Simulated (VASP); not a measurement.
Write the native input for VASP 6.6.1 that does the following.

```
Task                   : relaxation of cell and atoms
Functional             : PBE
Potentials or basis    : VASP PAW PBE potentials, release 64 (Sc_sv, Si, Se)
Cutoff                 : 600 eV
k mesh                 : 6 × 6 × 4
Occupations            : gaussian, width 0.1 eV
Spin                   : no spin polarisation
Dipole correction      : no
Further INCAR settings : ALGO = Normal; EDIFF = 1e-06; IBRION = 2; EDIFFG = -0.04; NSW = 90; ISIF = 3
```

The structure of Sc2Si3Se lies in POSCAR:

```
Sc2Si3Se
1.0
    5.6009775200      0.0000000000      0.0000000000
   -2.8004887600      4.8505888200      0.0000000000
    0.0000000000      0.0000000000      4.1367789900
Sc Si Se
2 3 1
Direct
    0.6666666700      0.3333333300      0.4961477200
    0.3333333300      0.6666666700      0.4961477200
    0.0000000000      0.5000000000      0.9950230700
    0.5000000000      0.0000000000      0.9950230700
    0.5000000000      0.5000000000      0.9950230700
    0.0000000000      0.0000000000      0.1926302600
```

The cell was generated, and may not be a known phase.

The input as run:

INCAR

```
SYSTEM = Sc2Si3Se
PREC     = Accurate       ! precision mode
ENCUT    = 600            ! plane-wave cutoff, eV
EDIFF    = 1E-6           ! SCF threshold, eV
ISMEAR   = 0              ! smearing method
SIGMA    = 0.1            ! smearing width, eV
LREAL    = .False.        ! projectors in reciprocal space
LASPH    = .True.         ! aspherical terms in the spheres
NELM     = 60             ! most SCF steps
ALGO     = Normal         ! electronic algorithm
ISIF     = 3              ! what is computed and relaxed
LWAVE    = .False.        ! write WAVECAR
LCHARG   = .False.        ! write CHGCAR
GGA      = PE             ! functional
IBRION   = 2              ! ionic algorithm
NSW      = 90             ! ionic steps
EDIFFG   = -0.04          ! ionic threshold
```

KPOINTS

```
regular mesh
0
Gamma
  6 6 4
  0 0 0
```

Potentials or basis: VASP PAW PBE potentials, release 64 (Sc_sv, Si, Se).

The run is started by

```console
$ cat potpaw_PBE.64/Sc_sv/POTCAR potpaw_PBE.64/Si/POTCAR potpaw_PBE.64/Se/POTCAR > POTCAR
$ mpirun -np 1 vasp_std > vasp.out
```

Results of the run:

```yaml
Relaxed_volume: 18.84 Å³/atom
Relaxed_cell: a = 5.195 Å, b = 5.195 Å, c = 4.836 Å, α = 90.00°, β = 90.00°, γ = 120.00°
Space_group_after_relaxing_to_0.1_Å: P6/mmm (No. 191)
Energy_gained_by_relaxing: 168.4 meV/atom
Ionic_steps: 32
Pressure_after_relaxing: 0.2 GPa
Largest_force_after_relaxing: 0.006 eV/Å
Band_gap_on_the_k_mesh: zero (bands 20 and 21 overlap by 1.02 eV)
```

Caveat: the k points lie up to 0.32 Å⁻¹ apart in the final cell, too coarse for converged energies and pressures of a metal; a cell axis changed by over 15 % at a fixed basis, so the end point is rough.

Run time: 44 min on 1 thread of Intel Xeon 8259CL, on a shared host, peak memory 0.34 GiB.
